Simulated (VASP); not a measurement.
Crystal: NbC (Niobocarbide).

```
Nb C
1.0
     0.00000    2.23455    2.23455
     2.23455    0.00000    2.23455
     2.23455    2.23455    0.00000
Nb C
1 1
Direct
  0.00000 0.00000 0.00000
  0.50000 0.50000 0.50000
```

Program: VASP 6.6.1. Alike in all runs: task single point; cell as given; cutoff (eV) 600.

Question: Order these runs on this cell by their pressure, lowest first.
A. level revPBE; potentials or basis VASP PAW PBE potentials, release 64 (Nb_sv, C); spin off; k mesh 10 × 10 × 10; smearing fermi-dirac 0.05 eV
B. level LDA; potentials or basis VASP PAW LDA potentials, release 64 (Nb_sv, C); spin off; k mesh 10 × 10 × 10; smearing fermi-dirac 0.05 eV
C. level PBE; potentials or basis VASP PAW PBE potentials, release 64 (Nb_sv, C); spin off; k mesh 6 × 6 × 6; smearing fermi-dirac 0.03 eV
D. level PBEsol; potentials or basis VASP PAW PBE potentials, release 64 (Nb_sv, C); spin non-collinear, zero start, SOC; k mesh 8 × 8 × 8; smearing fermi-dirac 0.05 eV
E. level BLYP; potentials or basis VASP PAW PBE potentials, release 64 (Nb_sv, C); spin off; k mesh 10 × 10 × 10; smearing fermi-dirac 0.05 eV

Answer: B (-9.1 GPa), D (-4.5 GPa), C (2.3 GPa), A (5.2 GPa), E (13.9 GPa).

Caveats: some runs use coarse meshes; the PAW data sets were made with another functional, which shifts forces and pressure a little (some runs).

Wall-clock times with 2 atoms in the input: LDA single point, 10 s; revPBE single point, 12 s; BLYP single point, 17 s; PBE single point, 18 s; PBEsol single point with spin-orbit coupling, 32 s. They ran on one MPI rank of Intel Xeon 6975P-C (Granite Rapids) or Intel Xeon Platinum 8259CL (Skylake/Cascade Lake). The times give a sense of scale, and aren't a controlled comparison. The hosts were shared, so the times are rough.
